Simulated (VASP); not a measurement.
# SnO2 in VASP: further runs

SnO2 is run at these levels: PBE+D3(BJ); tasks: single point.

All numbers are computed with VASP 6.6.1; they aren't measurements. Logs are shortened: lines on timing, memory, paths and dates and some standing lists are left out, and cuts for length are marked.

### Step 1. The cell of the first run

The cell holds a slab with vacuum, 6 atoms: a = 3.090 Å, b = 3.090 Å, c = 22.421 Å, α = 90.00°, β = 90.00°, γ = 120.00°.

### Step 2. Single point, PBE+D3(BJ) (layers slid over each other)

The input, INCAR:

```
SYSTEM = SnO2
PREC     = Accurate       ! precision mode
ENCUT    = 520            ! plane-wave cutoff, eV
EDIFF    = 1E-6           ! SCF threshold, eV
ISMEAR   = 0              ! smearing method
SIGMA    = 0.05           ! smearing width, eV
LREAL    = .FALSE.        ! projectors in reciprocal space
LASPH    = .TRUE.         ! aspherical terms in the spheres
NELM     = 120            ! most SCF steps
ALGO     = Normal         ! electronic algorithm
ISIF     = 2              ! what is computed and relaxed
LWAVE    = .FALSE.        ! write WAVECAR
LCHARG   = .TRUE.         ! write CHGCAR
LDIPOL   = .TRUE.       
IDIPOL   = 3            
DIPOL    = 0.5 0.5 0.377
GGA      = PE             ! functional
IVDW     = 12             ! dispersion correction
LELF     = .TRUE.         ! ELF
LVHAR    = .TRUE.       
LVACPOTAV= .TRUE.       
NBANDS   = 35             ! bands
GGA_COMPAT= .FALSE.      
NELMDL   = -8
```

The input, KPOINTS:

```
regular mesh
0
G
  9 9 1
  0 0 0
```

The input, POSCAR:

```
SnO2
1.0
    3.0899079912      0.0000000000      0.0000000000
   -1.5449539956      2.6759388157      0.0000000000
    0.0000000000      0.0000000000     22.4214622720
Sn O
2 4
Direct
    0.0000000000      0.0000000000      0.2555750155
    1.0000000000      1.3333333333      0.4991243019
    0.3333333333      0.6666666667      0.3104494725
    0.3333333333      0.6666666667      0.2007005585
    0.6666666667      0.6666666667      0.5539987589
    0.6666666667      0.6666666667      0.4442498449
```

Potentials or basis: VASP PAW PBE potentials, release 64 (Sn_d, O).

Started as:

```sh
$ cat potpaw_PBE.64/Sn_d/POTCAR potpaw_PBE.64/O/POTCAR > POTCAR
$ mpirun -np 1 vasp_std > vasp.out
```

OUTCAR:

```text
SYSTEM = SnO2
   PREC = Accurate
   ENCUT = 520
   EDIFF = 1E-6
   ISMEAR = 0
   LREAL = .FALSE.
   LASPH = .TRUE.
   NELM = 120
   ISIF = 2
   GGA = PE
   IVDW = 12
   NELMDL = -8
 IVDW          = 12

 ion  position               nearest neighbor table
   1  0.000  0.000  0.256-   3 2.17   4 2.17   3 2.17   4 2.17   3 2.17   4 2.17
   2  0.000  0.333  0.499-   6 2.17   5 2.17   6 2.17   6 2.17   5 2.17   5 2.17
   3  0.333  0.667  0.310-   1 2.17   1 2.17   1 2.17
   4  0.333  0.667  0.201-   1 2.17   1 2.17   1 2.17
   5  0.667  0.667  0.554-   2 2.17   2 2.17   2 2.17
   6  0.667  0.667  0.444-   2 2.17   2 2.17   2 2.17

  LATTYP: Found a hexagonal cell.
 ALAT       =     3.0899079912
 C/A-ratio  =     7.2563527250

  Lattice vectors:

 A1 = (   3.0899079912,   0.0000000000,   0.0000000000)
 A2 = (  -1.5449539956,   2.6759388157,   0.0000000000)
 A3 = (   0.0000000000,   0.0000000000,  22.4214622720)

Analysis of symmetry for initial positions (statically):
=====================================================================
 Subroutine PRICEL returns:
 Original cell was already a primitive cell.

 Routine SETGRP: Setting up the symmetry group for a
 hexagonal supercell.

 Subroutine GETGRP returns: Found  2 space group operations
 (whereof  1 operations were pure point group operations)
 out of a pool of 24 trial point group operations.

The static configuration has the point symmetry C_1 .
 The point group associated with its full space group is S_2 .

Analysis of symmetry for dynamics (positions and initial velocities):
=====================================================================
 Subroutine PRICEL returns:
 Original cell was already a primitive cell.

 Routine SETGRP: Setting up the symmetry group for a
 hexagonal supercell.

 Subroutine GETGRP returns: Found  2 space group operations
 (whereof  1 operations were pure point group operations)
 out of a pool of 24 trial point group operations.

The dynamic configuration has the point symmetry C_1 .
 The point group associated with its full space group is S_2 .

 Subroutine INISYM returns: Found  2 space group operations
 (whereof  1 operations are pure point group operations),
 and found     1 'primitive' translations

----------------------------------------------------------------------------------------

                                     Primitive cell

[... 104 lines left out ...]
   ISIF   =      2    stress and relaxation
   ISYM   =      2    0-nonsym 1-usesym 2-fastsym
   POTIM  = 0.5000    time-step for ionic-motion
   TEBEG  =    0.0;   TEEND  =   0.0 temperature during run
   PSTRESS=    0.0 pullay stress
   NELECT =      52.0000    total number of electrons
   NUPDOWN=      -1.0000    fix difference up-down
   EMIN   =  10.00;   EMAX   =-10.00  energy-range for DOS
   EFERMI =   0.00;   METHOD = LEGACY
   ISMEAR =     0;   SIGMA  =   0.05  broadening in eV -4-tet -1-fermi 0-gaus
   EFERMI_NEDOS =   21; number of points for ismear=-14 and -15
   IALGO  =     38    algorithm
   IMIX   =      4    mixing-type and parameters
     AMIX     =   0.40;   BMIX     =  1.00
     AMIX_MAG =   1.60;   BMIX_MAG =  1.00
  volume/ion in A,a.u.               =      30.90       208.51
  Fermi-wavevector in a.u.,A,eV,Ry     =   1.071636  2.025099 15.624988  1.148404
  Thomas-Fermi vector in A             =   2.207382
   LORBIT       =      0    0 simple, 1 ext, 2 COOP (PROOUT), +10 PAW based schemes
   GGA     = PE    functional components
   LHFCALC =     F    Hartree Fock is set to
   AEXX    =    0.0000 exact exchange contribution
   IVDW    =    12    specifies the selected vdW correction
   LEPSILON=     F    determine dielectric tensor
   LRPA    =     F    only Hartree local field effects (RPA)
 non-spin polarized calculation
 Gauss-broadening in eV      SIGMA  =   0.05
  energy-cutoff  :      520.00
  volume of cell :      185.39
 maximum number of plane-waves:      5018
   NGX = 11   NGY = 11   NGZ = 83

 dipolmoment           0.000000      0.000000     -0.000002 electrons x Angstroem

 number of electron      51.9999998 magnetization

 dipolmoment           0.000000      0.000000      0.000006 electrons x Angstroem

 Free energy of the ion-electron system (eV)
  ---------------------------------------------------
  ext. energy  EPLUGINS =         0.00000000
  ---------------------------------------------------
  free energy    TOTEN  =       -33.44622695 eV

  energy without entropy =      -33.44622695  energy(sigma->0) =      -33.44622695

 E-fermi :  -2.4534     XC(G=0):  -5.0668

 val. band max:       -2.6895835729   @ k =   0.3333   0.3333   0.0000
 cond. band min:      -2.2440248430   @ k =   0.0000   0.0000   0.0000
 fundamental gap:      0.4455587299
 Fermi energy:        -2.4533574119

 k-point     1 :       0.0000    0.0000    0.0000
  band No.  band energies     occupation
      1     -23.5306      2.00000
      2     -23.5306      2.00000
      3     -23.5305      2.00000
      4     -23.5305      2.00000
      5     -23.4666      2.00000
      6     -23.4665      2.00000
[... 901 lines left out ...]
     34       7.4549      0.00000
     35       8.6213      0.00000

 [... further k-points ...]

------------------------ aborting loop because EDIFF is reached ----------------------------------------

 Edisp (eV)   -0.87161

 E8    (eV) :    -0.3539

  FORCE on cell =-STRESS in cart. coord.  units (eV):
  Direction    XX          YY          ZZ          XY          YZ          ZX
  --------------------------------------------------------------------------------------
  -------------------------------------------------------------------------------------
  Total       0.33142     0.26057    -0.04023    -0.00209     0.01691     0.04941
  in kB       2.86420     2.25192    -0.34770    -0.01802     0.14614     0.42702
  external pressure =        1.59 kB  Pullay stress =        0.00 kB

 VOLUME and BASIS-vectors are now :
 -----------------------------------------------------------------------------
  energy-cutoff  :      520.00
  volume of cell :      185.39
      direct lattice vectors                 reciprocal lattice vectors
     3.089907991  0.000000000  0.000000000     0.323634232  0.186850311  0.000000000
    -1.544953996  2.675938816  0.000000000     0.000000000  0.373700622  0.000000000
     0.000000000  0.000000000 22.421462272     0.000000000  0.000000000  0.044600124

 POSITION                                       TOTAL-FORCE (eV/Angst)
 -----------------------------------------------------------------------------------
      0.00000      0.00000      5.73037        -0.000109     -0.002897      0.039142
     -0.51498      0.89198     11.19110         0.000109      0.002897     -0.039142
     -0.00000      1.78396      6.96073        -0.025506     -0.000497      0.074049
     -0.00000      1.78396      4.50000         0.003530      0.000093     -0.065640
      1.02997      1.78396     12.42146        -0.003530     -0.000093      0.065640
      1.02997      1.78396      9.96073         0.025506      0.000497     -0.074049
 -----------------------------------------------------------------------------------
    total drift:                                0.000000     -0.000000      0.000238

  FREE ENERGIE OF THE ION-ELECTRON SYSTEM (eV)
  ---------------------------------------------------
  free  energy   TOTEN  =       -34.3178353992 eV

  energy  without entropy=      -34.3178353991  energy(sigma->0) =      -34.31783540

 vacuum level on the upper side and lower side of the slab         5.706         5.706
```

It took 8.5 min on 1 thread of Oxide Virtual Turin-like, shared host; peak memory 0.39 GiB.

What came out:

```yaml
Free_energy: -34.3178 eV
Largest_force: 0.078 eV/Å
Band_gap_on_the_k_mesh: 0.45 eV (least direct gap 1.03 eV)
Dispersion_energy_per_atom: -0.145 eV
```

Forces on the atoms (eV/Å):
```
Sn   0.000 -0.003  0.039
Sn   0.000  0.003 -0.039
O   -0.026  0.000  0.074
O    0.004  0.000 -0.066
O   -0.004  0.000  0.066
O    0.026  0.000 -0.074
```

Caveat: the cell differs from its parent crystal (layers slid over each other); semilocal functionals underestimate gaps, and a narrow one can read as zero; spin-orbit coupling is left out, which moves the levels of the heavy elements.

### Step 3. Single point, PBE+D3(BJ) (layers slid over each other)

The input, INCAR:

```
SYSTEM = SnO2
ALGO = Normal
DIPOL = 0.5 0.5 0.400
EDIFF = 1E-6
ENCUT = 520
GGA = PE
GGA_COMPAT = .FALSE.
IDIPOL = 3
ISIF = 2
ISMEAR = 0
IVDW = 12
LASPH = .TRUE.
LCHARG = .FALSE.
LDIPOL = .TRUE.
LREAL = .FALSE.
LWAVE = .FALSE.
NBANDS = 35
NELM = 120
NELMDL = -8
PREC = Accurate
SIGMA = 0.05
```

The input, KPOINTS:

```
k-points
0
G
  9 9 1
  0 0 0
```

The input, POSCAR:

```
SnO2
1.0
    3.0899079912      0.0000000000      0.0000000000
   -1.5449539956      2.6759388157      0.0000000000
    0.0000000000      0.0000000000     22.4214622720
Sn O
2 4
Direct
    0.0000000000      0.0000000000      0.2555750155
    1.0000000000      1.3333333333      0.5437244260
    0.3333333333      0.6666666667      0.3104494725
    0.3333333333      0.6666666667      0.2007005585
    0.6666666667      0.6666666667      0.5985988830
    0.6666666667      0.6666666667      0.4888499690
```

Potentials or basis: VASP PAW PBE potentials, release 64 (Sn_d, O).

Started as:

```sh
$ cat potpaw_PBE.64/Sn_d/POTCAR potpaw_PBE.64/O/POTCAR > POTCAR
$ mpirun -np 1 vasp_std > vasp.out
```

It took 8.5 min on 1 thread of Oxide Virtual Turin-like, shared host; peak memory 0.39 GiB.

The run converged. Its results:

| Property | Result |
| --- | --- |
| Free energy | -34.2605 eV |
| Largest force | 0.089 eV/Å |
| Band gap on the k mesh | 0.60 eV (least direct gap 1.25 eV) |
| Dispersion energy per atom | -0.134 eV |

Forces on the atoms (eV/Å):
```
Sn   0.000  0.000  0.028
Sn   0.000  0.000 -0.028
O   -0.001  0.000  0.089
O    0.000  0.000 -0.072
O    0.000  0.000  0.072
O    0.001  0.000 -0.089
```

Levels at points of the mesh, in eV from the valence-band top:
```tsv
k point	band 24	band 25	band 26	band 27	band 28	band 29
(0.00, 0.00, 0.00)	-0.82	-0.76	-0.65	0.60	0.70	5.66
```

Caveat: the cell differs from its parent crystal (layers slid over each other); semilocal functionals underestimate gaps, and a narrow one can read as zero; spin-orbit coupling is left out, which moves the levels of the heavy elements.

### Step 4. Single point, PBE+D3(BJ) (layers slid over each other)

The input, INCAR:

```
PREC = Accurate
ENCUT = 520
EDIFF = 1E-6
ISMEAR = 0
SIGMA = 0.05
LREAL = F
LASPH = T
NELM = 120
ALGO = Normal
ISIF = 2
LWAVE = F
LCHARG = T
LDIPOL = T
IDIPOL = 3
DIPOL = 0.5 0.5 0.366
GGA = PE
IVDW = 12
LELF = T
LVHAR = T
LVACPOTAV = T
NBANDS = 35
GGA_COMPAT = F
NELMDL = -8
```

The input, KPOINTS:

```
regular mesh
0
Gamma
  9 9 1
```

The input, POSCAR:

```
SnO2
1.0
    3.0899079912      0.0000000000      0.0000000000
   -1.5449539956      2.6759388157      0.0000000000
    0.0000000000      0.0000000000     22.4214622720
Sn O
2 4
Direct
    0.0000000000      0.0000000000      0.2555750155
    0.8333333333      1.3333333333      0.4754862361
    0.3333333333      0.6666666667      0.3104494725
    0.3333333333      0.6666666667      0.2007005585
    0.5000000000      0.6666666667      0.5303606931
    0.5000000000      0.6666666667      0.4206117791
```

Started as:

```sh
$ cat potpaw_PBE.64/Sn_d/POTCAR potpaw_PBE.64/O/POTCAR > POTCAR
$ mpirun -np 1 vasp_std > vasp.out
```

It took 9.3 min on 1 thread of Oxide Virtual Turin-like, shared host; peak memory 0.39 GiB.

It converged, with:

* Free energy: -34.2263 eV
* Largest force: 0.308 eV/Å
* Band gap on the k mesh: 0.07 eV (least direct gap 0.74 eV)
* Dispersion energy per atom: -0.155 eV

Forces on the atoms (eV/Å):
```
Sn  -0.002 -0.003 -0.122
Sn   0.002  0.003  0.122
O   -0.156  0.000 -0.265
O    0.018  0.000 -0.044
O   -0.018  0.000  0.044
O    0.156  0.000  0.265
```

Levels at points of the mesh, in eV from the valence-band top:
```tsv
k point	band 22	band 23	band 24	band 25	band 26	band 27	band 28	band 29	band 30	band 31
(0.00, 0.00, 0.00)	-1.25	-1.24	-1.19	-1.18	-0.67	0.07	0.72	5.19	5.65	7.84
```

Caveat: the cell differs from its parent crystal (layers slid over each other); semilocal functionals underestimate gaps, and a narrow one can read as zero; spin-orbit coupling is left out, which moves the levels of the heavy elements.

### Step 5. Summary

| cell | gap on the mesh (eV) | largest force (eV/Å) |
| --- | --- | --- |
| as given, atomic positions A | 0.45 | 0.08 |
| as given, atomic positions B | 0.60 | 0.09 |
| as given, atomic positions C | 0.07 | 0.31 |

Alike in all rows: task single point; level PBE+D3(BJ); potentials or basis VASP PAW PBE potentials, release 64 (Sn_d, O); no spin polarisation; k mesh 9 × 9 × 1; cutoff (eV) 520; smearing gaussian 0.05 eV.

Caveats: semilocal functionals underestimate gaps, and a narrow one can read as zero; spin-orbit coupling is left out, which moves the levels of the heavy elements.

Total energies depend on the potentials used, so only differences within one code and one set of settings carry meaning.
